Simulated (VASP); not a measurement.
# Si30Ge (a cell with a defect) in VASP: further runs

The runs below take Si30Ge (a cell with a defect) through single point, with PBE.

All numbers are computed with VASP 6.6.1; they aren't measurements. Logs are shortened: lines on timing, memory, paths and dates and some standing lists are left out, and cuts for length are marked.

## (1) The cell of the first run

The cell holds a defect, 31 atoms: a = 9.474 Å, b = 9.474 Å, c = 9.474 Å, α = 109.47°, β = 109.47°, γ = 109.47°.

## (2) Single point, PBE, collinear spin

File INCAR:

```
SYSTEM = Si30Ge
ALGO = Normal
EDIFF = 1E-6
ENCUT = 410
GGA = PE
GGA_COMPAT = .FALSE.
ISIF = 2
ISMEAR = -1
ISPIN = 2
LASPH = .TRUE.
LCHARG = .TRUE.
LELF = .TRUE.
LORBIT = 11
LREAL = Auto
LVHAR = .TRUE.
LWAVE = .FALSE.
MAGMOM = 0.01 0.01 0.05 0.01 0.02 0.01 0.01 0.01 0 0.01 0.01 0.02 0.01 0.05 0 0.01 0 0.03 0.01 0.04 0 0.02 0 0.01 0.02 0 0.04 0.01 0.02 0.02 0.02
NBANDS = 92
NELECT = 135.0
NELM = 200
NUPDOWN = 1.0
PREC = Accurate
SIGMA = 0.01
```

File KPOINTS:

```
k-points
0
G
  1 1 1
  0 0 0
```

File POSCAR:

```
Si30Ge
1.0
   -5.4697269700      5.4697269700      5.4697269700
    5.4697269700     -5.4697269700      5.4697269700
    5.4697269700      5.4697269700     -5.4697269700
Si Ge
30 1
Direct
    0.0120210211      0.0222693365      0.2577161818
   -0.0380353620      0.2264194622     -0.0370063809
    0.0388592050      0.5000543833      0.7483261686
   -0.0071570192      0.7506996614      0.5126418464
    0.2555578253      0.0234848326      0.0122931896
    0.2595706244      0.2472301451      0.7420265963
    0.2356735150      0.7735267589      0.2367520539
    0.4897035284     -0.0221484129      0.7354386420
    0.5838760539      0.3407490211      0.5845710618
    0.4413991240      0.4999627199      0.2639985493
    0.5122280034      0.7527371317     -0.0052751284
    0.7320481689     -0.0233976788      0.4888596795
    0.7422400466      0.2493657448      0.2620544270
    0.7434997048      0.5000774753      0.0367159383
    0.7434424769      0.6594586947      0.7441163049
   -0.0057960940     -0.0008264082      0.4960315659
   -0.0144149814      0.2525553926      0.2280071125
   -0.0223965357      0.5001028523     -0.0188880116
    0.0199154552      0.7480769340      0.7689014266
    0.2880081215      0.0652680757      0.2882990868
    0.2288529018      0.2551143293     -0.0129725632
    0.2896317507      0.4999478235      0.7222402470
    0.2330366771      0.7474125282      0.4755784149
    0.4951700730      0.0009571717     -0.0030767780
    0.5182832381      0.2511212387      0.7709784607
    0.4738233172      0.7448445877      0.2319499739
    0.7224883595     -0.0654647427      0.7229009245
    0.7718434936      0.2520796189      0.5209788717
    0.7175067430      0.5000143126      0.2890349888
    0.7671986722      0.7490843269      0.0200191556
    0.2741781138      0.4999582340      0.4374202629
```

Potentials or basis: VASP PAW PBE potentials, release 64 (Si, Ge_d).

Run with:

```bash
> cat potpaw_PBE.64/Si/POTCAR potpaw_PBE.64/Ge_d/POTCAR > POTCAR
> mpirun -np 1 vasp_gam > vasp.out
```

OUTCAR:

```text
SYSTEM = Si30Ge
   EDIFF = 1E-6
   ENCUT = 410
   GGA = PE
   ISIF = 2
   ISMEAR = -1
   ISPIN = 2
   LASPH = .TRUE.
   LORBIT = 11
   LREAL = Auto
   NELECT = 135.0
   NELM = 200
   NUPDOWN = 1.0
   PREC = Accurate

 ion  position               nearest neighbor table
   1  0.012  0.022  0.258-  17 2.37  16 2.39  30 2.40  20 2.41
   2  0.962  0.226  0.963-  17 2.36  21 2.37  27 2.48  18 2.49
   3  0.039  0.500  0.748-  28 2.36  19 2.36  18 2.46  22 2.47
   4  0.993  0.751  0.513-  19 2.36  29 2.40  16 2.41  23 2.42
   5  0.256  0.023  0.012-  21 2.37  24 2.40  20 2.40  19 2.40
   6  0.260  0.247  0.742-  25 2.36  22 2.39  16 2.40  21 2.41
[... 23 lines left out ...]
  30  0.767  0.749  0.020-  14 2.36  11 2.36  15 2.37   1 2.40
  31  0.274  0.500  0.437-  17 2.43  23 2.43  10 2.64  22 2.65

  LATTYP: Found a body centered cubic cell.
 ALAT       =    10.9394539400

  Lattice vectors:

 A1 = (  -5.4697269700,   5.4697269700,   5.4697269700)
 A2 = (   5.4697269700,  -5.4697269700,   5.4697269700)
 A3 = (   5.4697269700,   5.4697269700,  -5.4697269700)

Analysis of symmetry for initial positions (statically):
=====================================================================
 Subroutine PRICEL returns:
 Original cell was already a primitive cell.

 Routine SETGRP: Setting up the symmetry group for a
 body centered cubic supercell.

 Subroutine GETGRP returns: Found  1 space group operations
 (whereof  1 operations were pure point group operations)
 out of a pool of 48 trial point group operations.

The static configuration has the point symmetry C_1 .

Analysis of symmetry for dynamics (positions and initial velocities):
=====================================================================
 Subroutine PRICEL returns:
 Original cell was already a primitive cell.

 Routine SETGRP: Setting up the symmetry group for a
 body centered cubic supercell.

 Subroutine GETGRP returns: Found  1 space group operations
 (whereof  1 operations were pure point group operations)
 out of a pool of 48 trial point group operations.

The dynamic configuration has the point symmetry C_1 .

Analysis of structural, dynamic, and magnetic symmetry:
=====================================================================
 Subroutine PRICEL returns:
 Original cell was already a primitive cell.

 Routine SETGRP: Setting up the symmetry group for a
 body centered cubic supercell.

 Subroutine GETGRP returns: Found  1 space group operations
 (whereof  1 operations were pure point group operations)
 out of a pool of 48 trial point group operations.

The overall configuration has the point symmetry C_1 .

 Subroutine INISYM returns: Found  1 space group operations
 (whereof  1 operations are pure point group operations),
 and found     1 'primitive' translations

----------------------------------------------------------------------------------------

                                     Primitive cell

  volume of cell :     654.5713

  direct lattice vectors                    reciprocal lattice vectors
    -5.469726970  5.469726970  5.469726970     0.000000000  0.091412241  0.091412241
     5.469726970 -5.469726970  5.469726970     0.091412241  0.000000000  0.091412241
     5.469726970  5.469726970 -5.469726970     0.091412241  0.091412241  0.000000000

  length of vectors
     9.473845016  9.473845016  9.473845016     0.129276431  0.129276431  0.129276431

  position of ions in fractional coordinates (direct lattice)
     0.012021021  0.022269337  0.257716182
     0.961964638  0.226419462  0.962993619
     0.038859205  0.500054383  0.748326169
     0.992842981  0.750699661  0.512641846
     0.255557825  0.023484833  0.012293190
     0.259570624  0.247230145  0.742026596
[... 23 lines left out ...]
     0.767198672  0.749084327  0.020019156
     0.274178114  0.499958234  0.437420263

  ion indices of the primitive-cell ions
   primitive index   ion index
                 1           1
                 2           2
                 3           3
                 4           4
                 5           5
                 6           6
[... 23 lines left out ...]
                30          30
                31          31

----------------------------------------------------------------------------------------

 KPOINTS: k-points

Automatic generation of k-mesh.
 Grid dimensions read from file:
 generate k-points for:    1    1    1

 Generating k-lattice:

  Cartesian coordinates                     Fractional coordinates (reciprocal lattice)
     0.000000000  0.091412241  0.091412241     1.000000000  0.000000000  0.000000000
     0.091412241  0.000000000  0.091412241     0.000000000  1.000000000  0.000000000
     0.091412241  0.091412241  0.000000000     0.000000000  0.000000000  1.000000000

  Length of vectors
     0.129276431  0.129276431  0.129276431

  Shift w.r.t. Gamma in fractional coordinates (k-lattice)
     0.000000000  0.000000000  0.000000000

 Subroutine IBZKPT returns following result:
 ===========================================

 Found      1 irreducible k-points:

 Following reciprocal coordinates:
            Coordinates               Weight
  0.000000  0.000000  0.000000      1.000000
   k-points           NKPTS =      1   k-points in BZ     NKDIM =      1   number of bands    NBANDS=     92
   number of dos      NEDOS =    301   number of ions     NIONS =     31
   total plane-waves  NPLWV = 262144
   dimension x,y,z NGX =    64 NGY =   64 NGZ =   64
   dimension x,y,z NGXF=   128 NGYF=  128 NGZF=  128
   ions per type =              30   1
   NGX,Y,Z   is equivalent  to a cutoff of  11.23, 11.23, 11.23 a.u.
   NGXF,Y,Z  is equivalent  to a cutoff of  22.46, 22.46, 22.46 a.u.
 SYSTEM =  Si30Ge
   PREC   = accura    normal or accurate (medium, high low for compatibility)
   ISTART =      0    job   : 0-new  1-cont  2-samecut
   ICHARG =      2    charge: 1-file 2-atom 10-const
   ISPIN  =      2    spin polarized calculation?
   LNONCOLLINEAR =      F non collinear calculations
   LSORBIT =      F    spin-orbit coupling
   LASPH  =      T    aspherical Exc in radial PAW
   ENCUT  =  410.0 eV  30.13 Ry    5.49 a.u.  15.64 15.64 15.64*2*pi/ulx,y,z
   NELM   =    200;   NELMIN=  2; NELMDL= -5     # of ELM steps
   EDIFF  = 0.1E-05   stopping-criterion for ELM
   LREAL  =      T    real-space projection
   EDIFFG = 0.1E-04   stopping-criterion for IOM
   NSW    =      0    number of steps for IOM
   IBRION =     -1    ionic relax: 0-MD 1-quasi-New 2-CG
   NFREE  =      0    steps in history (QN), initial steepest desc. (CG)
   ISIF   =      2    stress and relaxation
   ISYM   =      2    0-nonsym 1-usesym 2-fastsym
   POTIM  = 0.5000    time-step for ionic-motion
   TEBEG  =    0.0;   TEEND  =   0.0 temperature during run
   PSTRESS=    0.0 pullay stress
   NELECT =     135.0000    total number of electrons
   NUPDOWN=       1.0000    fix difference up-down
   EMIN   =  10.00;   EMAX   =-10.00  energy-range for DOS
   EFERMI =   0.00;   METHOD = LEGACY
   ISMEAR =    -1;   SIGMA  =   0.01  broadening in eV -4-tet -1-fermi 0-gaus
   EFERMI_NEDOS =   21; number of points for ismear=-14 and -15
   IALGO  =     38    algorithm
   IMIX   =      4    mixing-type and parameters
     AMIX     =   0.40;   BMIX     =  1.00
     AMIX_MAG =   1.60;   BMIX_MAG =  1.00
  volume/ion in A,a.u.               =      21.12       142.49
  Fermi-wavevector in a.u.,A,eV,Ry     =   0.967239  1.827817 12.728947  0.935551
  Thomas-Fermi vector in A             =   2.097108
   LORBIT       =     11    0 simple, 1 ext, 2 COOP (PROOUT), +10 PAW based schemes
   GGA     = PE    functional components
   LHFCALC =     F    Hartree Fock is set to
   AEXX    =    0.0000 exact exchange contribution
   IVDW    =     0    specifies the selected vdW correction
   LEPSILON=     F    determine dielectric tensor
   LRPA    =     F    only Hartree local field effects (RPA)
 spin polarized calculation
  energy-cutoff  :      410.00
  volume of cell :      654.57
 maximum number of plane-waves:      6240
 NGX is ok and might be reduce to    64
   NGX = 31   NGY = 31   NGZ = 31

 number of electron     135.0000021 magnetization       0.9999186

 Free energy of the ion-electron system (eV)
  ---------------------------------------------------
  ext. energy  EPLUGINS =         0.00000000
  ---------------------------------------------------
  free energy    TOTEN  =      -155.24820904 eV

  energy without entropy =     -155.24820733  energy(sigma->0) =     -155.24820819

 E-fermi :   5.6649     XC(G=0):  -9.3265

 val. band max:        5.6934755659   @ k =   0.0000   0.0000   0.0000
 cond. band min:       5.8813053536   @ k =   0.0000   0.0000   0.0000
 fundamental gap:      0.1878297877
 Fermi energy:         5.8127386300

 spin component 1

 k-point     1 :       0.0000    0.0000    0.0000
  band No.  band energies     occupation
      1     -18.9180      1.00000
      2     -18.9007      1.00000
      3     -18.8933      1.00000
      4     -18.8872      1.00000
      5     -18.8720      1.00000
      6      -6.3625      1.00000
[... 71 lines left out ...]
     78       7.6477      0.00000
     79       7.6902      0.00000
 Fermi energy:         5.6648945973

 spin component 2

 k-point     1 :       0.0000    0.0000    0.0000
  band No.  band energies     occupation
      1     -18.9133      1.00000
      2     -18.8950      1.00000
      3     -18.8890      1.00000
      4     -18.8846      1.00000
      5     -18.8678      1.00000
      6      -6.3296      1.00000
[... 71 lines left out ...]
     78       7.6991      0.00000
     79       7.7360      0.00000
 [bands above 79 left out]

------------------------ aborting loop because EDIFF is reached ----------------------------------------

  FORCE on cell =-STRESS in cart. coord.  units (eV):
  Direction    XX          YY          ZZ          XY          YZ          ZX
  --------------------------------------------------------------------------------------
  -------------------------------------------------------------------------------------
  Total       -6.7866722     -0.7683795     -6.7914084      0.5458266     -0.5142455     -1.6748461
  in kB      -16.6115639     -1.8807427    -16.6231564      1.3360057     -1.2587054     -4.0994779
  external PRESSURE =     -11.7051543 kB  Pullay stress =       0.0000000 kB

 VOLUME and BASIS-vectors are now :
 -----------------------------------------------------------------------------
  energy-cutoff  :      410.00
  volume of cell :      654.57
      direct lattice vectors                 reciprocal lattice vectors
    -5.469726970  5.469726970  5.469726970     0.000000000  0.091412241  0.091412241
     5.469726970 -5.469726970  5.469726970     0.091412241  0.000000000  0.091412241
     5.469726970  5.469726970 -5.469726970     0.091412241  0.091412241  0.000000000

 POSITION                                       TOTAL-FORCE (eV/Angst)
 -----------------------------------------------------------------------------------
      1.46569      1.35358     -1.22208        -0.005387     -0.005138      0.000724
      1.24408      9.29054      1.23282        -0.000423      0.008066     -0.003340
      6.61575      1.57053     -1.14543         0.001550      0.006688     -0.001264
      1.47955      4.12847      6.73269        -0.003660     -0.010763      0.006339
     -1.20214      1.33662      1.45905         0.000398     -0.002717     -0.000893
      3.99118      4.12618     -1.28662         0.007296     -0.004342      0.001598
[... 23 lines left out ...]
      0.01042      0.20858      8.18415         0.006363     -0.005242     -0.004111
      3.62753      1.15761      1.84175         0.008583      0.006049     -0.006059
 -----------------------------------------------------------------------------------
    total drift:                                0.004812     -0.004115     -0.004711

  FREE ENERGIE OF THE ION-ELECTRON SYSTEM (eV)
  ---------------------------------------------------
  free  energy   TOTEN  =      -155.2482090423 eV

  energy  without entropy=     -155.2482073318  energy(sigma->0) =     -155.24820819

 total charge

# of ion       s       p       d       tot
------------------------------------------
    1        0.747   0.912   0.000   1.659
    2        0.755   0.894   0.000   1.649
    3        0.765   0.885   0.000   1.650
    4        0.748   0.908   0.000   1.656
    5        0.746   0.913   0.000   1.659
    6        0.748   0.913   0.000   1.661
[... 23 lines left out ...]
   30        0.753   0.915   0.000   1.668
   31        1.131   1.169  10.017  12.317
--------------------------------------------------
tot         23.860  27.901  10.017  61.777

 magnetization (x)

# of ion       s       p       d       tot
------------------------------------------
    1        0.001   0.012   0.000   0.013
    2        0.002  -0.001   0.000   0.001
    3        0.004   0.043   0.000   0.047
    4        0.000   0.003   0.000   0.004
    5        0.001   0.012   0.000   0.013
    6        0.000   0.003   0.000   0.004
[... 23 lines left out ...]
   30        0.001   0.009   0.000   0.010
   31        0.002   0.017   0.001   0.020
--------------------------------------------------
tot          0.080   0.263   0.001   0.344
```

Wall time 3.5 min (1 thread of Intel Xeon 8481C, shared host); peak memory 0.73 GiB.

Results:

- Free energy: -155.2482 eV
- Largest force: 0.027 eV/Å
- Net moment: 1.00 μB per cell
- Site moments: Si +0.01, +0.00, +0.05, -0.00, +0.04, +0.02, +0.03 (each value once); Ge +0.02 μB
- Valence electrons inside the program's atomic spheres: Si 1.66, 1.65, 1.61, 1.60, 1.67, 1.63, 1.64 (each value once); Ge 12.32

Forces in eV/Å, atoms in the order of the input:
```
Si  -0.005 -0.005  0.001
Si   0.000  0.008 -0.003
Si   0.002  0.007 -0.001
Si  -0.004 -0.011  0.006
Si   0.000 -0.003 -0.001
Si   0.007 -0.004  0.002
Si   0.000  0.007  0.001
Si  -0.001  0.000  0.005
Si  -0.021  0.002 -0.010
Si  -0.018  0.003  0.019
Si  -0.002 -0.003 -0.004
Si   0.001 -0.002 -0.001
Si  -0.008 -0.010  0.005
Si  -0.001  0.004  0.002
Si   0.010 -0.003  0.018
Si   0.000  0.013  0.001
Si   0.006 -0.009 -0.018
Si  -0.002  0.007  0.001
Si  -0.012 -0.006 -0.007
Si   0.001  0.002 -0.005
Si  -0.004  0.004  0.007
Si   0.010 -0.007 -0.010
Si   0.016 -0.012 -0.004
Si   0.002  0.011 -0.003
Si   0.003 -0.007 -0.007
Si  -0.005  0.001  0.005
Si   0.003  0.005  0.004
Si   0.007 -0.008  0.011
Si  -0.001  0.015 -0.003
Si   0.006 -0.005 -0.004
Ge   0.009  0.006 -0.006
```

Caveat: the k points lie up to 0.81 Å⁻¹ apart, too coarse for converged energies, forces and pressures; the cell carries a net charge on a neutralising background, which shifts energy and pressure; the cell is charged against a uniform background, so pressure and absolute levels hang on convention; the total moment is fixed, so each spin has its own Fermi level and the state may be an excited one.

## (3) Single point, PBE, collinear spin

File INCAR:

```
SYSTEM = Si30Ge
PREC = Accurate ; ENCUT = 410
EDIFF = 1E-6 ; ISMEAR = -1
SIGMA = 0.01 ; LREAL = Auto
LASPH = .TRUE. ; NELM = 200
ALGO = Normal ; ISIF = 2
LWAVE = .FALSE. ; LCHARG = .FALSE.
ISPIN = 2 ; MAGMOM = 0.02 0 0.01 0.01 0.01 0.01 0.01 0.02 0.01 0.06 0 0.01 0 0.01 0.01 0.02 0.01 0.01 0.01 0.01 0.01 0.01 0.08 0.01 0.01 0.01 0 0 0 0.01 0.02
LORBIT = 11 ; NUPDOWN = 1.0
GGA = PE ; NBANDS = 92
NELECT = 135.0 ; GGA_COMPAT = .FALSE.
```

File KPOINTS:

```
regular mesh
0
G
  1 1 1
  0 0 0
```

File POSCAR:

```
Si30Ge
1.0
   -5.4697269700      5.4697269700      5.4697269700
    5.4697269700     -5.4697269700      5.4697269700
    5.4697269700      5.4697269700     -5.4697269700
Si Ge
30 1
Direct
    0.0042891538      0.0021596142      0.2480836809
   -0.0170172114      0.2332136516     -0.0174514195
   -0.0037681040      0.4995644234      0.7662134734
    0.0063857849      0.7476502982      0.5118303921
    0.2560191775      0.0159367187      0.0143841732
    0.2468912996      0.2352298400      0.7298508722
    0.2491263289      0.7656681993      0.2487124143
    0.5015859137     -0.0028090068      0.7455998302
    0.5475953400      0.3273515314      0.5461794558
    0.4602559714      0.4995200885      0.2459108119
    0.5115616402      0.7642495728     -0.0056787112
    0.7394619553     -0.0168311875      0.4979360058
    0.7588033229      0.2518075413      0.2639693915
    0.7347961831      0.4996149744      0.0313225872
    0.7199497382      0.6719457882      0.7184631923
   -0.0062201459     -0.0127129746      0.4889499996
    0.0048071869      0.2480709746      0.2406660346
   -0.0162005344      0.4994193522      0.0123923919
    0.0052799710      0.7470797030      0.7609284746
    0.2803102437      0.0494891247      0.2852689921
    0.2382175577      0.2508539288     -0.0192195151
    0.2600699281      0.4997967933      0.8614749010
    0.2561200052      0.7514839447      0.4922308764
    0.5064166850      0.0121947586      0.0015503516
    0.5094604384      0.2573787518      0.7547842923
    0.4866774913      0.7480047034      0.2292186624
    0.7300223616     -0.0504314935      0.7352428233
    0.7577154258      0.2520666036      0.5133523145
    0.7328692130      0.4995893790      0.2903764683
    0.7519012416      0.7419501965     -0.0029066350
    0.3116415151      0.4998107794      0.4239786579
```

Potentials or basis: VASP PAW PBE potentials, release 64 (Si, Ge_d).

Run with:

```bash
> cat potpaw_PBE.64/Si/POTCAR potpaw_PBE.64/Ge_d/POTCAR > POTCAR
> mpirun -np 1 vasp_gam > vasp.out
```

Run time: 2.7 min. Hardware: 1 thread of Intel Xeon 8481C, shared host; peak memory 0.72 GiB.

It converged, with:

- Free energy: -155.1590 eV
- Largest force: 0.024 eV/Å
- Net moment: 1.00 μB per cell
- Site moments: Si +0.01, -0.00, +0.02, +0.00, +0.03 (each value once); Ge +0.05 μB
- Valence electrons inside the program's atomic spheres: Si 1.67, 1.64, 1.69, 1.66, 1.59, 1.63, 1.65 (each value once); Ge 12.26

Forces in eV/Å, atoms in the order of the input:
```
Si   0.002  0.000  0.000
Si   0.002  0.001  0.000
Si  -0.003  0.005  0.003
Si   0.000  0.002 -0.002
Si   0.000  0.001  0.003
Si   0.000  0.007 -0.001
Si   0.000  0.005  0.001
Si  -0.002  0.000 -0.001
Si   0.003  0.012  0.005
Si   0.000 -0.005 -0.003
Si  -0.002  0.006 -0.003
Si  -0.004 -0.004 -0.004
Si   0.002 -0.001 -0.007
Si   0.001 -0.001 -0.001
Si   0.000  0.012 -0.006
Si   0.000  0.004  0.002
Si  -0.002 -0.007 -0.004
Si  -0.001 -0.004  0.004
Si  -0.003  0.003  0.001
Si   0.003 -0.008  0.002
Si   0.003 -0.008 -0.003
Si  -0.012 -0.005  0.012
Si  -0.003  0.000 -0.001
Si  -0.005 -0.001  0.000
Si   0.003  0.001 -0.002
Si   0.004 -0.004  0.003
Si  -0.007  0.000  0.005
Si   0.002  0.006  0.005
Si   0.004  0.002  0.001
Si   0.004  0.003 -0.002
Ge   0.009 -0.021 -0.006
```

Caveat: the k points lie up to 0.81 Å⁻¹ apart, too coarse for converged energies, forces and pressures; the cell carries a net charge on a neutralising background, which shifts energy and pressure; the cell is charged against a uniform background, so pressure and absolute levels hang on convention; the total moment is fixed, so each spin has its own Fermi level and the state may be an excited one.

(Part 1 of 2 ends here.)
